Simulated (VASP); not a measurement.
A run of VASP 6.6.1 is set up as follows.

INCAR

```
SYSTEM = B3N
PREC = Accurate
ENCUT = 600
EDIFF = 1E-6
ISMEAR = 0
SIGMA = 0.2
LREAL = .FALSE.
LASPH = .TRUE.
NELM = 120
ALGO = Normal
ISIF = 2
LWAVE = .FALSE.
LCHARG = .FALSE.
GGA = PE
NBANDS = 15
GGA_COMPAT = .FALSE.
```

The input KPOINTS:

```
Automatic mesh
0
G
  6 6 6
  0 0 0
```

Contents of POSCAR:

```
B3N
1.0
    3.2225152506     -0.0000000024      0.0000000000
   -1.6112576232      2.7907800723      0.0000000000
    0.0000000000      0.0000000000      3.2051095917
B N
3 1
Direct
    0.3333333333      0.6666666667      0.0000000000
    0.6666666667      0.3333333333      0.0000000000
    0.0000000000      0.0000000000      0.0000000000
    0.0000000000      0.0000000000      0.5000000000
```

Potentials or basis: VASP PAW PBE potentials, release 64 (B, N).

Run with:

```console
$ cat potpaw_PBE.64/B/POTCAR potpaw_PBE.64/N/POTCAR > POTCAR
$ mpirun -np 1 vasp_std > vasp.out
```

Q: Predict the pressure.

A: -0.2 GPa.

Q: Estimate the band gap on the k mesh.

A: Zero (bands 7 and 8 overlap by 1.90 eV).

Stress tensor (GPa, compression positive):
```
-0.40  0.00  0.00
 0.00 -0.40  0.00
 0.00  0.00  0.15
```

Caveat: the k points lie up to 0.38 Å⁻¹ apart, too coarse for converged energies and pressures of a metal.

Time and hardware: the PBE single point behind this (4 atoms in its input) took 13 s of wall time on one MPI rank of Intel Xeon 8481C. The host was shared, so the time is rough.
